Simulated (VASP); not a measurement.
**Ta8C: relaxation of the atoms with PBEsol**

The system is Ta8C, a slab with vacuum.

```xyz
9
Lattice="4.6394 0.0000 0.0000 -2.3197 4.0178 0.0000 0.0000 0.0000 25.6290" Properties=species:S:1:pos:R:3 pbc="T T T"
Ta    2.3197    1.3393    8.5000
Ta    0.0000    2.6785    9.4470
Ta    0.0000    0.0000   10.3940
Ta    2.3197    1.3393   11.3410
Ta    0.0000    2.6785   12.1852
Ta    0.0000    0.0000   13.2992
Ta    2.3197    1.3393   14.1191
Ta    0.0000    2.6785   14.7860
C     0.0000    2.6785   17.2460
```

* Program: VASP 6.6.1
* Task: relaxation of the atoms
* Functional: PBEsol
* Potentials or basis: VASP PAW PBE potentials, release 64 (Ta_pv, C)
* Cutoff: 520 eV
* k mesh: 6 × 6 × 1
* Occupations: gaussian, width 0.1 eV
* Spin: no spin polarisation
* Dipole correction: yes
* Atoms held fixed (from 0): [0, 1, 2, 3]
* Further INCAR settings: ALGO = Fast; EDIFF = 1e-07; IBRION = 2; EDIFFG = -0.03; NSW = 90

| Item | Value |
| --- | --- |
| Energy gained by relaxing | 164.2 meV/atom |
| Ionic steps | 35 |
| Band gap on the k mesh | zero (bands 46 and 47 overlap by 0.06 eV) |

The path:
```
step  energy change (eV)  largest force on free atoms (eV/Å)  pressure (GPa)
   1              0.0000                              3.2952           -2.56
   2             -0.8804                              2.8388           -3.05
   3             -0.8226                              5.8887           -1.97
   4             -1.1319                              2.1135           -3.05
   5             -1.1880                              1.9432           -2.64
   6             -1.2242                              1.0291           -2.91
   7             -1.2281                              0.9222           -2.87
   8             -1.2277                              0.9334           -2.84
   9             -1.2946                              1.2762           -2.68
  10             -1.3053                              1.6258           -2.55
  11             -1.3504                              0.8140           -2.56
  12             -1.3610                              0.5774           -2.54
  13             -1.3725                              0.5031           -2.52
  14             -1.4007                              0.4239           -2.45
  15             -1.4274                              0.5990           -2.29
  16             -1.4420                              0.2944           -2.17
  17             -1.4487                              0.6405           -2.01
  18             -1.4590                              0.5297           -1.94
  19             -1.4720                              0.2606           -1.74
  20             -1.4721                              0.2885           -1.72
  21             -1.4745                              0.2143           -1.73
  22             -1.4752                              0.1753           -1.74
  23             -1.4766                              0.0591           -1.73
  24             -1.4766                              0.0569           -1.72
  25             -1.4768                              0.0469           -1.71
  26             -1.4770                              0.0858           -1.70
  27             -1.4771                              0.0516           -1.69
  28             -1.4772                              0.0419           -1.69
  29             -1.4771                              0.0837           -1.68
  30             -1.4772                              0.0558           -1.69
  31             -1.4773                              0.0517           -1.68
  32             -1.4775                              0.0406           -1.67
  33             -1.4776                              0.0504           -1.64
  34             -1.4776                              0.0739           -1.63
  35             -1.4777                              0.0073           -1.63
```

Final structure:
```
Ta C
1.0
     4.63936    0.00000    0.00000
    -2.31968    4.01780    0.00000
     0.00000    0.00000   25.62903
Ta C
8 1
Direct
  0.66667 0.33333 0.33166
  0.33333 0.66667 0.36861
  0.00000 0.00000 0.40556
  0.66667 0.33333 0.44251
  0.33333 0.66667 0.47410
  0.00000 0.00000 0.51756
  0.66667 0.33333 0.55910
  0.33333 0.66667 0.57463
  0.33333 0.66667 0.64807
```

Levels at points of the mesh, in eV from the Fermi level:
```tsv
k point	band 44	band 45	band 46	band 47	band 48	band 49
(0.00, 0.00, 0.00)	-0.26	-0.18	-0.18	0.06	0.06	0.19
(0.50, 0.00, 0.00)	-0.73	-0.47	-0.31	0.07	0.31	0.42
```

It took 110 min on 1 thread of Oxide Virtual Turin-like Processor (shared host), peak memory 0.66 GiB.

Caveat: the PAW data sets were made with another functional, which shifts forces and pressure a little; spin-orbit coupling is left out, which moves the levels of the heavy elements.
